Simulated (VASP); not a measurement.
Crystal: TeW.

```xyz
2
Lattice="0.0000 2.9852 2.9852 2.9852 0.0000 2.9852 2.9852 2.9852 0.0000" Properties=species:S:1:pos:R:3 pbc="T T T"
Te    0.0000    0.0000    0.0000
W     1.4926    1.4926    1.4926
```

The cell was generated, and may not be a known phase.

- Program: VASP 6.6.1
- Task: relaxation of cell and atoms
- Functional: PBE
- Potentials or basis: VASP PAW PBE potentials, release 64 (Te, W_sv)
- Cutoff: 500 eV
- k mesh: 6 × 6 × 6
- Occupations: gaussian, width 0.2 eV
- Spin: no spin polarisation

At the start: pressure 7.2 GPa; volume 26.60 Å³/atom.

Where does the relaxation end?

Over 3 steps the energy falls by 38.1 meV/atom and the volume is 28.45 Å³/atom (+6.9 %); space group F-43m (No. 216, to 0.1 Å) before and after.

Step by step:
| step | energy change (eV) | largest force (eV/Å) | pressure (GPa) | volume (Å³) |
| --- | --- | --- | --- | --- |
| 1 | 0.0000 | 0.0000 | 7.23 | 53.20 |
| 2 | 0.0894 | 0.0000 | -7.73 | 63.00 |
| 3 | -0.0761 | 0.0000 | -0.17 | 56.89 |

Final structure:
```
CELL_PARAMETERS angstrom
0.00000 3.05264 3.05264
3.05264 0.00000 3.05264
3.05264 3.05264 0.00000
ATOMIC_POSITIONS crystal
Te 0.00000 0.00000 0.00000
W 0.25000 0.25000 0.25000
```

The PBE cell relaxation behind this (2 atoms in its input) needed 40 s (wall time) on one MPI rank of Intel Xeon (Emerald Rapids). The command was `mpirun -np 1 vasp_std > vasp.out`. The host was shared with other jobs, which can slow a run.
